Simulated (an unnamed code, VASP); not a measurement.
## Two plane-wave programs on YZr2O2

```
Y Zr O
1.0
     4.18270    0.00000    0.00000
    -2.09135    3.62232    0.00000
     0.00000    0.00000    5.23414
Y Zr O
1 2 2
Direct
  0.66667 0.33333 0.50000
  0.33333 0.66667 0.69175
  0.33333 0.66667 0.30825
  0.66667 0.33333 0.00000
  0.33333 0.66667 0.00000
```

Alike in both runs: task relaxation of cell and atoms; functional PBE; k mesh 6 × 6 × 4; occupations gaussian, width 0.1 eV; no spin polarisation.

```csv
,VASP,unnamed code
version,VASP 6.6.1,unnamed code
potentials or method,"VASP PAW PBE potentials, release 64 (Y_sv, Zr_sv, O), cutoff 600 eV","scalar-relativistic, plane waves, PAW"
valence electrons in the cell,47,47
```

|  | VASP | unnamed code | unnamed code less VASP |
| --- | --- | --- | --- |
| gap on the k mesh at the Fermi level, each at its own relaxed structure (eV) | none | none | - |
| relaxed volume (Å³/atom) | 20.71 | 30.91 | +10.200 |
| relaxed cell length with the largest relative difference (Å) | 3.763 | 5.420 | +1.6569 |

A gap of «none» marks a metal or a gap that the smearing closes. One of these differences is far larger than is usual between the two programs; its cause wasn't traced.

Noted on VASP's run: the volume moved by over 15 %.

Cost of the runs:

|  | VASP | unnamed code |
| --- | --- | --- |
| wall time | not given | 151 s |
| run on | 1 core | 1 thread |
| processor | Intel Xeon Platinum 8259CL (Skylake/Cascade Lake) | Intel Xeon at 2.7 GHz |
| launch command | `mpirun -np 1 vasp_std > vasp.out` | `dft run input.yaml --threads 1 --pin off --max-ram 2560MiB --backend cpu --events-out ev --progress --plain --runs-dir out` |

Each run was timed once on a host shared with other jobs, which can slow it. The unnamed code's time covers its whole relaxation, of 17 steps. The unnamed code was a development build. These times show the scale of the cost.
